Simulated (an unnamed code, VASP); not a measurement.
## One calculation of NaH, two programs

```xyz
2
Lattice="0.0158 2.5969 2.5969 2.5969 0.0158 2.5969 2.6128 2.6128 0.0000" Properties=species:S:1:pos:R:3 pbc="T T T"
Na    0.0000    0.0000    0.0061
H     1.3064    1.3064    1.2923
```

Change from the starting cell: shear_xy strain +1.2%.

Alike in both runs: task single point; functional r2SCAN; k mesh 8 × 8 × 8; no spin polarisation.

|  | VASP | unnamed code |
| --- | --- | --- |
| version | VASP 6.6.1 | unnamed code |
| potentials or method | VASP PAW PBE potentials, release 64 (Na_pv, H) | plane waves, PAW |
| plane-wave cutoff (eV) | 520 | 500 |
| occupations | gaussian, width 0.01 eV | fixed |
| valence electrons in the cell | 8 | 10 |

```csv
,VASP,unnamed code,unnamed code less VASP
gap on the k mesh at the Fermi level (eV),4.02,4.02,-0.002
pressure (GPa),-0.2,0.0,+0.17
"traceless stress, the component that is largest in VASP (GPa)",-0.14,-0.17,-0.023
```

VASP's potentials were made for PBE, not for r2SCAN. VASP's potentials hold 8 valence electrons a cell and the unnamed code's 10, so a difference there can come from the potentials and not from the codes.

Run times:

- unnamed code: 4.4 s of wall time on 4 threads (processor not recorded), started by `dft run input.yaml --threads 4 --pin off --max-ram 3686MiB --backend cpu --events-out ev --progress --plain --runs-dir out`.

Each run was timed once on a host shared with other jobs, which can slow it. A time includes anything else that the run computed. The unnamed code was a development build.
